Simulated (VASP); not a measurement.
Here is a VASP 6.6.1 calculation.

File INCAR:

```
SYSTEM = CuSi16C16
  PREC = Accurate
  ENCUT = 520
  EDIFF = 1E-6
  ISMEAR = -1
  SIGMA = 0.01
  LREAL = Auto
  LASPH = .TRUE.
  NELM = 120
  ALGO = Normal
  ISIF = 2
  LWAVE = .FALSE.
  LCHARG = .FALSE.
  GGA = PE
  NBANDS = 92
  NELECT = 138.0
  GGA_COMPAT = .FALSE.
```

The input KPOINTS:

```
regular mesh
0
G
  1 1 1
  0 0 0
```

The input POSCAR:

```
CuSi16C16
1.0
    6.1879230300      0.0000000600      0.0000000000
   -3.0939615600      5.3588985100      0.0000000000
    0.0000000000      0.0000000000     10.1287833600
Si C Cu
16 16 1
Direct
    0.3294238912      0.1653658823      0.9476846980
    0.1742620530      0.3361496744      0.4334293512
    0.0419758450     -0.0397363380      0.6418429311
   -0.0034126549      0.0030174112      0.1934617348
    0.3355022146      0.6654781712      0.9429226256
    0.1771337057      0.8225793008      0.4321154718
    0.0024392556      0.5061090436      0.6922202550
    0.0037909645      0.5063111374      0.1934471230
    0.8016412576      0.1987152677      0.9575498513
    0.6703277580      0.3299144323      0.4400370550
    0.4934874473     -0.0027167952      0.6922603388
    0.4935373188     -0.0035126677      0.1933831469
    0.8343345831      0.6692291230      0.9483128090
    0.6640085852      0.8259514435      0.4336897971
    0.5000089837      0.5005330788      0.6844906001
    0.5012423117      0.4985711084      0.1891995249
    0.3101456518      0.1616391838      0.7389086857
    0.1707517498      0.3400868642      0.2477729961
    0.0065617085     -0.0060978950      0.4743280441
   -0.0024754380      0.0019099074      0.0112757866
    0.3391309001      0.6614409609      0.7556823685
    0.1639669011      0.8358764365      0.2514589274
    0.0042299946      0.4925484211      0.5023217320
    0.0073875054      0.5174341321      0.0088711543
    0.7722425686      0.2271671970      0.7780952282
    0.6688330837      0.3314067166      0.2509635076
    0.5071388879     -0.0040833075      0.5025338996
    0.4825984886     -0.0064634605      0.0089044258
    0.8396671499      0.6892104679      0.7375130590
    0.6595597350      0.8292827252      0.2479550515
    0.5020186461      0.4980726851      0.4989284320
    0.5019897955      0.4975744484     -0.0025365337
   -0.0536154431      0.0431236014      0.8232911796
```

Potentials or basis: VASP PAW PBE potentials, release 64 (Si, C, Cu).

The run is started by

```sh
$ cat potpaw_PBE.64/Si/POTCAR potpaw_PBE.64/C/POTCAR potpaw_PBE.64/Cu/POTCAR > POTCAR
$ mpirun -np 1 vasp_gam > vasp.out
```

(1) Estimate the largest force.

Answers

(1) 0.054 eV/Å.

Caveat: the k points lie up to 1.17 Å⁻¹ apart, too coarse for converged energies, forces and pressures; the cell carries a net charge on a neutralising background, which shifts energy and pressure.

The PBE single point behind this (33 atoms in its input) took 69 s of wall time on one MPI rank of Intel Xeon 8481C. The host was shared, so the time is rough.
